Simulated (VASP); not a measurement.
Write the native input for VASP 6.6.1 that does the following.

```yaml
Task: single point
Functional: PBE
Potentials_or_basis: VASP PAW PBE potentials, release 64 (Ta_pv, Si)
Cutoff: 520 eV
k_mesh: 9 × 9 × 6
Occupations: gaussian, width 0.1 eV
Spin: no spin polarisation
Dipole_correction: no
Further_INCAR_settings: ALGO = Normal; EDIFF = 1e-06; NBANDS = 38
```

The structure of TaSi2 lies in POSCAR:

```
TaSi2
1.0
    4.7591823936      0.0000000000      0.0000000000
   -2.3795911968      4.1215728542      0.0000000000
    0.0000000000      0.0000000000      6.5549246438
Ta Si
3 6
Direct
    0.5000000000      0.0000000000      0.0000000000
    0.5000000000      0.5000000000      0.6666666667
    0.0000000000      0.5000000000      0.3333333333
    0.1589783855      0.3179567710      0.0000000000
    0.8410216145      0.1589783855      0.6666666667
    0.6820432290      0.8410216145      0.3333333333
    0.8410216145      0.6820432290      0.0000000000
    0.1589783855      0.8410216145      0.6666666667
    0.3179567710      0.1589783855      0.3333333333
```

One way to write it, as run:

INCAR

```
PREC = Accurate
ENCUT = 520
EDIFF = 1E-6
ISMEAR = 0
SIGMA = 0.1
LREAL = False
LASPH = True
NELM = 100
ALGO = Normal
ISIF = 2
LWAVE = False
LCHARG = False
GGA = PE
NBANDS = 38
```

KPOINTS

```
Automatic mesh
0
Gamma
  9 9 6
```

Potentials or basis: VASP PAW PBE potentials, release 64 (Ta_pv, Si).

Launch:

```console
$ cat potpaw_PBE.64/Ta_pv/POTCAR potpaw_PBE.64/Si/POTCAR > POTCAR
$ mpirun -np 1 vasp_std > vasp.out
```

It gave:

```
Pressure               : 5.1 GPa
Largest force          : 0.004 eV/Å
Band gap on the k mesh : zero (an odd number of electrons rules out a gap without spin polarisation)
```

Caveat: the cell stands under pressure; spin-orbit coupling is left out, which moves the levels of the heavy elements; an odd number of electrons without spin polarisation forces a metal; a magnetic or distorted state may lie lower.

Wall time 100 s on 1 thread of Intel(R) Xeon(R) 6975P-C (Granite Rapids), on a shared host, peak memory 0.35 GiB.
